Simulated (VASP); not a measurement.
S: relaxation of cell and atoms with PBEsol

S:

```xyz
1
Lattice="1.6385 0.9460 0.8613 -1.6385 0.9460 0.8613 0.0000 -1.8920 0.8613" Properties=species:S:1:pos:R:3 pbc="T T T"
S     0.0000    0.0000    0.0000
```

```yaml
Program: VASP 6.6.1
Task: relaxation of cell and atoms
Functional: PBEsol
Potentials_or_basis: VASP PAW PBE potentials, release 64 (S)
Cutoff: 500 eV
k_mesh: 12 × 12 × 12
Occupations: gaussian, width 0.1 eV
Spin: no spin polarisation
Target_pressure: 160 GPa
Dipole_correction: no
Further_INCAR_settings: ALGO = Normal; EDIFF = 1e-07; IBRION = 2; EDIFFG = -0.05; NSW = 80; ISIF = 3
```

```yaml
Relaxed_volume: 8.64 Å³/atom
Relaxed_cell: a = 2.131 Å, b = 2.131 Å, c = 2.131 Å, α = 103.95°, β = 103.95°, γ = 103.95°
Space_group_after_relaxing_to_0.1_Å: R-3m (No. 166)
Energy_change_on_relaxing_the_run_minimises_the_enthalpy: -717.8 meV/atom
Ionic_steps: 7
Pressure_after_relaxing: 160.7 GPa
Band_gap_on_the_k_mesh: zero (bands 3 and 4 overlap by 14.19 eV)
```

Stress tensor (GPa, compression positive):
```
160.69   0.00   0.00
  0.00 160.69   0.00
  0.00   0.00 160.57
```

The path:
| step | energy change (eV) | largest force (eV/Å) | pressure (GPa) | volume (Å³) |
| --- | --- | --- | --- | --- |
| 1 | 0.0000 | 0.0000 | 204.70 | 8.01 |
| 2 | -2.1796 | 0.0000 | 61.41 | 10.89 |
| 3 | -0.7796 | 0.0000 | 156.66 | 8.71 |
| 4 | -0.7258 | 0.0000 | 159.95 | 8.65 |
| 5 | -0.7127 | 0.0000 | 160.73 | 8.64 |
| 6 | -0.7212 | 0.0000 | 160.62 | 8.65 |
| 7 | -0.7178 | 0.0000 | 160.65 | 8.64 |

Final structure:
```
CELL_PARAMETERS angstrom
1.67880 0.96926 0.88528
-1.67880 0.96926 0.88528
0.00000 -1.93851 0.88528
ATOMIC_POSITIONS crystal
S 0.00000 0.00000 0.00000
```

Levels at points of the mesh, in eV from the Fermi level:
| k point | band 1 | band 2 | band 3 | band 4 | band 5 | band 6 | band 7 |
| --- | --- | --- | --- | --- | --- | --- | --- |
| (0.00, 0.00, 0.00) | -25.71 | 4.25 | 7.45 | 7.45 | 8.19 | 8.19 | 15.80 |
| (0.50, 0.00, 0.00) | -17.97 | -15.37 | 3.67 | 6.30 | 6.40 | 11.22 | 24.11 |
| (0.50, 0.50, 0.00) | -13.78 | -13.52 | -4.65 | 0.86 | 7.48 | 11.69 | 19.67 |
| (0.50, 0.50, 0.50) | -7.94 | -7.94 | -5.19 | -4.00 | -0.77 | -0.77 | 17.58 |

It took 14 s on 1 thread of Intel Xeon 8481C, on a shared host, peak memory 0.12 GiB.

Caveat: the cell is relaxed towards a set pressure, so the run minimises the enthalpy, not the energy; the PAW data sets were made with another functional, which shifts forces and pressure a little. Zero-point motion and thermal expansion aren't in these numbers.
